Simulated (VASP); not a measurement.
# KF (Fm-3m) in VASP: single point with r2SCAN

Aim: the single point of KF with r2SCAN.

All numbers are computed with VASP 6.6.1; they aren't measurements. Logs are shortened: lines on timing, memory, paths and dates and some standing lists are left out, and cuts for length are marked.

### 1 The cell of the first run

It takes space group Fm-3m (No. 225, cubic). Conventional cell: a = 5.318 Å, b = 5.318 Å, c = 5.318 Å, α = 90.00°, β = 90.00°, γ = 90.00°. K (site symmetry m-3m) has 6 F at 2.66 Å within 3.5 Å. F (site symmetry m-3m) has 6 K at 2.66 Å within 3.5 Å.

### 2 Single point, r2SCAN

File POSCAR:

```
KF
1.0
    0.0000000000      2.6589566634      2.6589566634
    2.6589566634      0.0000000000      2.6589566634
    2.6589566634      2.6589566634      0.0000000000
K F
1 1
Direct
    0.0000000000      0.0000000000      0.0000000000
    0.5000000000      0.5000000000      0.5000000000
```

File INCAR.step1:

```
PREC     = Accurate       # precision mode
ENCUT    = 660            # plane-wave cutoff, eV
ISMEAR   = 0              # smearing method
SIGMA    = 0.01           # smearing width, eV
LREAL    = F              # projectors in reciprocal space
LASPH    = T              # aspherical terms in the spheres
NELM     = 120            # most SCF steps
NBANDS   = 15             # bands
GGA      = PE             # functional
ALGO     = Normal         # electronic algorithm
EDIFF    = 1E-5           # SCF threshold, eV
LWAVE    = T              # write WAVECAR
LCHARG   = F              # write CHGCAR
GGA_COMPAT= F
```

File INCAR.step2:

```
PREC     = Accurate       # precision mode
ENCUT    = 660            # plane-wave cutoff, eV
EDIFF    = 1E-6           # SCF threshold, eV
ISMEAR   = 0              # smearing method
SIGMA    = 0.01           # smearing width, eV
LREAL    = F              # projectors in reciprocal space
LASPH    = T              # aspherical terms in the spheres
NELM     = 120            # most SCF steps
ALGO     = Normal         # electronic algorithm
ISIF     = 2              # what is computed and relaxed
LWAVE    = F              # write WAVECAR
LCHARG   = F              # write CHGCAR
METAGGA  = R2SCAN         # meta-GGA
LMIXTAU  = T            
NBANDS   = 15             # bands
ISTART   = 1            
GGA_COMPAT= F
```

File KPOINTS:

```
Automatic mesh
0
Gamma
  6 6 6
```

Potentials or basis: VASP PAW PBE potentials, release 64 (K_sv, F).

Command:

```console
cat potpaw_PBE.64/K_sv/POTCAR potpaw_PBE.64/F/POTCAR > POTCAR
cp INCAR.step1 INCAR
mpirun -np 1 vasp_std > vasp.out
cp INCAR.step2 INCAR
mpirun -np 1 vasp_std > vasp.out
```

OUTCAR:

```text
PREC = Accurate
   ENCUT = 660
   EDIFF = 1E-6
   ISMEAR = 0
   LREAL = F
   LASPH = T
   NELM = 120
   ISIF = 2
   METAGGA = R2SCAN
   ISTART = 1

 ion  position               nearest neighbor table
   1  0.000  0.000  0.000-   2 2.66   2 2.66   2 2.66   2 2.66   2 2.66   2 2.66
   2  0.500  0.500  0.500-   1 2.66   1 2.66   1 2.66   1 2.66   1 2.66   1 2.66

  LATTYP: Found a face centered cubic cell.
 ALAT       =     5.3179133268

  Lattice vectors:

 A1 = (   0.0000000000,   2.6589566634,   2.6589566634)
 A2 = (   2.6589566634,   0.0000000000,   2.6589566634)
 A3 = (   2.6589566634,   2.6589566634,   0.0000000000)

Analysis of symmetry for initial positions (statically):
=====================================================================
 Subroutine PRICEL returns:
 Original cell was already a primitive cell.

 Routine SETGRP: Setting up the symmetry group for a
 face centered cubic supercell.

 Subroutine GETGRP returns: Found 48 space group operations
 (whereof 48 operations were pure point group operations)
 out of a pool of 48 trial point group operations.

The static configuration has the point symmetry O_h .

Analysis of symmetry for dynamics (positions and initial velocities):
=====================================================================
 Subroutine PRICEL returns:
 Original cell was already a primitive cell.

 Routine SETGRP: Setting up the symmetry group for a
 face centered cubic supercell.

 Subroutine GETGRP returns: Found 48 space group operations
 (whereof 48 operations were pure point group operations)
 out of a pool of 48 trial point group operations.

The dynamic configuration has the point symmetry O_h .

 Subroutine INISYM returns: Found 48 space group operations
 (whereof 48 operations are pure point group operations),
 and found     1 'primitive' translations

----------------------------------------------------------------------------------------

                                     Primitive cell

  volume of cell :      37.5979

  direct lattice vectors                    reciprocal lattice vectors
     0.000000000  2.658956663  2.658956663    -0.188043682  0.188043682  0.188043682
     2.658956663  0.000000000  2.658956663     0.188043682 -0.188043682  0.188043682
     2.658956663  2.658956663  0.000000000     0.188043682  0.188043682 -0.188043682

  length of vectors
     3.760332575  3.760332575  3.760332575     0.325701210  0.325701210  0.325701210

  position of ions in fractional coordinates (direct lattice)
     0.000000000  0.000000000  0.000000000
     0.500000000  0.500000000  0.500000000

  ion indices of the primitive-cell ions
   primitive index   ion index
                 1           1
                 2           2

----------------------------------------------------------------------------------------

 KPOINTS: Automatic mesh

Automatic generation of k-mesh.
 Grid dimensions read from file:
 generate k-points for:    6    6    6

 Generating k-lattice:

  Cartesian coordinates                     Fractional coordinates (reciprocal lattice)
    -0.031340614  0.031340614  0.031340614     0.166666667  0.000000000  0.000000000
     0.031340614 -0.031340614  0.031340614     0.000000000  0.166666667  0.000000000
     0.031340614  0.031340614 -0.031340614     0.000000000  0.000000000  0.166666667

  Length of vectors
     0.054283535  0.054283535  0.054283535

  Shift w.r.t. Gamma in fractional coordinates (k-lattice)
     0.000000000  0.000000000  0.000000000

 Subroutine IBZKPT returns following result:
 ===========================================

 Found     16 irreducible k-points:

 Following reciprocal coordinates:
            Coordinates               Weight
  0.000000  0.000000  0.000000      1.000000
  0.166667  0.000000  0.000000      8.000000
  0.333333  0.000000  0.000000      8.000000
  0.500000  0.000000  0.000000      4.000000
  0.166667  0.166667  0.000000      6.000000
  0.333333  0.166667  0.000000     24.000000
[... 8 lines left out ...]
 -0.333333  0.333333  0.166667     24.000000
 -0.333333  0.500000  0.166667     12.000000
   k-points           NKPTS =     16   k-points in BZ     NKDIM =     16   number of bands    NBANDS=     15
   number of dos      NEDOS =    301   number of ions     NIONS =      2
   total plane-waves  NPLWV =  32768
   dimension x,y,z NGX =    32 NGY =   32 NGZ =   32
   dimension x,y,z NGXF=    64 NGYF=   64 NGZF=   64
   ions per type =               1   1
   NGX,Y,Z   is equivalent  to a cutoff of  14.15, 14.15, 14.15 a.u.
   NGXF,Y,Z  is equivalent  to a cutoff of  28.29, 28.29, 28.29 a.u.
 SYSTEM =  unknown system
   PREC   = accura    normal or accurate (medium, high low for compatibility)
   ISTART =      1    job   : 0-new  1-cont  2-samecut
   ICHARG =      0    charge: 1-file 2-atom 10-const
   ISPIN  =      1    spin polarized calculation?
   LNONCOLLINEAR =      F non collinear calculations
   LSORBIT =      F    spin-orbit coupling
   LASPH  =      T    aspherical Exc in radial PAW
   ENCUT  =  660.0 eV  48.51 Ry    6.96 a.u.   7.88  7.88  7.88*2*pi/ulx,y,z
   NELM   =    120;   NELMIN=  2; NELMDL=  0     # of ELM steps
   EDIFF  = 0.1E-05   stopping-criterion for ELM
   LREAL  =      F    real-space projection
   EDIFFG = 0.1E-04   stopping-criterion for IOM
   NSW    =      0    number of steps for IOM
   IBRION =     -1    ionic relax: 0-MD 1-quasi-New 2-CG
   NFREE  =      0    steps in history (QN), initial steepest desc. (CG)
   ISIF   =      2    stress and relaxation
   ISYM   =      2    0-nonsym 1-usesym 2-fastsym
   POTIM  = 0.5000    time-step for ionic-motion
   TEBEG  =    0.0;   TEEND  =   0.0 temperature during run
   PSTRESS=    0.0 pullay stress
   NELECT =      16.0000    total number of electrons
   NUPDOWN=      -1.0000    fix difference up-down
   EMIN   =  10.00;   EMAX   =-10.00  energy-range for DOS
   EFERMI =   0.00;   METHOD = LEGACY
   ISMEAR =     0;   SIGMA  =   0.01  broadening in eV -4-tet -1-fermi 0-gaus
   EFERMI_NEDOS =   21; number of points for ismear=-14 and -15
   IALGO  =     38    algorithm
   IMIX   =      4    mixing-type and parameters
     AMIX     =   0.40;   BMIX     =  1.00
     AMIX_MAG =   1.60;   BMIX_MAG =  1.00
  volume/ion in A,a.u.               =      18.80       126.86
  Fermi-wavevector in a.u.,A,eV,Ry     =   1.231384  2.326979 20.630609  1.516307
  Thomas-Fermi vector in A             =   2.366196
   LORBIT       =      0    0 simple, 1 ext, 2 COOP (PROOUT), +10 PAW based schemes
   METAGGA = R2SCAN    functional components
   LHFCALC =     F    Hartree Fock is set to
   AEXX    =    0.0000 exact exchange contribution
   IVDW    =     0    specifies the selected vdW correction
   LEPSILON=     F    determine dielectric tensor
   LRPA    =     F    only Hartree local field effects (RPA)
 non-spin polarized calculation
 Gauss-broadening in eV      SIGMA  =   0.01
  energy-cutoff  :      660.00
  volume of cell :       37.60
 maximum number of plane-waves:      1464
   NGX = 15   NGY = 15   NGZ = 15

 number of electron      16.0000000 magnetization

 Free energy of the ion-electron system (eV)
  ---------------------------------------------------
  ext. energy  EPLUGINS =         0.00000000
  ---------------------------------------------------
  free energy    TOTEN  =       -14.97755258 eV

  energy without entropy =      -14.97755258  energy(sigma->0) =      -14.97755258

 E-fermi :  -3.2675     XC(G=0):  -8.9708

 val. band max:       -3.3171651702   @ k =   0.0000   0.0000   0.0000
 cond. band min:       3.5946036749   @ k =   0.0000   0.0000   0.0000
 fundamental gap:      6.9117688451
 Fermi energy:        -3.2674860825

 k-point     1 :       0.0000    0.0000    0.0000
  band No.  band energies     occupation
      1     -30.3947      2.00000
      2     -23.1136      2.00000
      3     -12.8700      2.00000
      4     -12.8700      2.00000
      5     -12.8700      2.00000
      6      -3.3172      2.00000
      7      -3.3172      2.00000
      8      -3.3172      2.00000
      9       3.5946      0.00000
     10       8.1800      0.00000
     11       8.1800      0.00000
     12       8.1800      0.00000
     13      10.0621      0.00000
     14      10.0621      0.00000
     15      13.9752      0.00000

 k-point     2 :       0.1667    0.0000    0.0000
  band No.  band energies     occupation
      1     -30.3696      2.00000
      2     -23.1367      2.00000
      3     -12.9414      2.00000
      4     -12.8791      2.00000
      5     -12.8791      2.00000
      6      -3.5421      2.00000
      7      -3.4064      2.00000
      8      -3.4064      2.00000
      9       4.3458      0.00000
     10       7.7201      0.00000
     11       8.5588      0.00000
     12       8.5588      0.00000
     13      10.3296      0.00000
     14      10.3296      0.00000
     15      15.3219      0.00000

 k-point     3 :       0.3333    0.0000    0.0000
  band No.  band energies     occupation
      1     -30.3187      2.00000
      2     -23.1834      2.00000
      3     -13.0825      2.00000
      4     -12.8970      2.00000
      5     -12.8970      2.00000
      6      -3.9263      2.00000
      7      -3.5800      2.00000
      8      -3.5800      2.00000
      9       5.8869      0.00000
     10       7.4755      0.00000
     11       9.3327      0.00000
     12       9.3327      0.00000
     13      11.1777      0.00000
     14      11.1777      0.00000
     15      15.5868      0.00000
[... 199 lines left out ...]
 k-point    15 :      -0.3333    0.3333    0.1667
  band No.  band energies     occupation
      1     -30.2748      2.00000
      2     -23.1742      2.00000
      3     -13.2321      2.00000
      4     -13.1812      2.00000
      5     -12.9531      2.00000
      6      -3.7862      2.00000
      7      -3.5397      2.00000
      8      -3.5180      2.00000
      9       6.9093      0.00000
     10       7.2529      0.00000
     11       9.1355      0.00000
     12      10.8792      0.00000
     13      11.5498      0.00000
     14      12.9488      0.00000
     15      13.2629      0.00000

 k-point    16 :      -0.3333    0.5000    0.1667
  band No.  band energies     occupation
      1     -30.2696      2.00000
      2     -23.1570      2.00000
      3     -13.3573      2.00000
      4     -13.1784      2.00000
      5     -12.9911      2.00000
      6      -3.6313      2.00000
      7      -3.4977      2.00000
      8      -3.4269      2.00000
      9       6.2381      0.00000
     10       7.9967      0.00000
     11       8.6438      0.00000
     12      11.3082      0.00000
     13      11.9112      0.00000
     14      13.0434      0.00000
     15      13.0711      0.00000

------------------------ aborting loop because EDIFF is reached ----------------------------------------

  FORCE on cell =-STRESS in cart. coord.  units (eV):
  Direction    XX          YY          ZZ          XY          YZ          ZX
  --------------------------------------------------------------------------------------
  -------------------------------------------------------------------------------------
  Total       -0.0126717     -0.0126717     -0.0126717      0.0000000      0.0000000     -0.0000000
  in kB       -0.5399847     -0.5399847     -0.5399847      0.0000000      0.0000000     -0.0000000
  external PRESSURE =      -0.5399847 kB  Pullay stress =       0.0000000 kB

 VOLUME and BASIS-vectors are now :
 -----------------------------------------------------------------------------
  energy-cutoff  :      660.00
  volume of cell :       37.60
      direct lattice vectors                 reciprocal lattice vectors
     0.000000000  2.658956663  2.658956663    -0.188043682  0.188043682  0.188043682
     2.658956663  0.000000000  2.658956663     0.188043682 -0.188043682  0.188043682
     2.658956663  2.658956663  0.000000000     0.188043682  0.188043682 -0.188043682

 POSITION                                       TOTAL-FORCE (eV/Angst)
 -----------------------------------------------------------------------------------
      0.00000      0.00000      0.00000         0.000000     -0.000000     -0.000000
      2.65896      2.65896      2.65896        -0.000000      0.000000      0.000000
 -----------------------------------------------------------------------------------
    total drift:                                0.000000     -0.000000      0.000000

  FREE ENERGIE OF THE ION-ELECTRON SYSTEM (eV)
  ---------------------------------------------------
  free  energy   TOTEN  =       -14.9775525795 eV

  energy  without entropy=      -14.9775525795  energy(sigma->0) =      -14.97755258
```

It took 53 s on 1 thread of Intel Xeon (Emerald Rapids), shared host; peak memory 0.19 GiB.

Results:

* Free energy: -14.9776 eV
* Pressure: -0.1 GPa
* Band gap on the k mesh: 6.91 eV

Caveat: the PAW data sets were made with another functional, which shifts forces and pressure a little. r2SCAN opens gaps a little over a GGA but as a rule still falls short of measured ones.
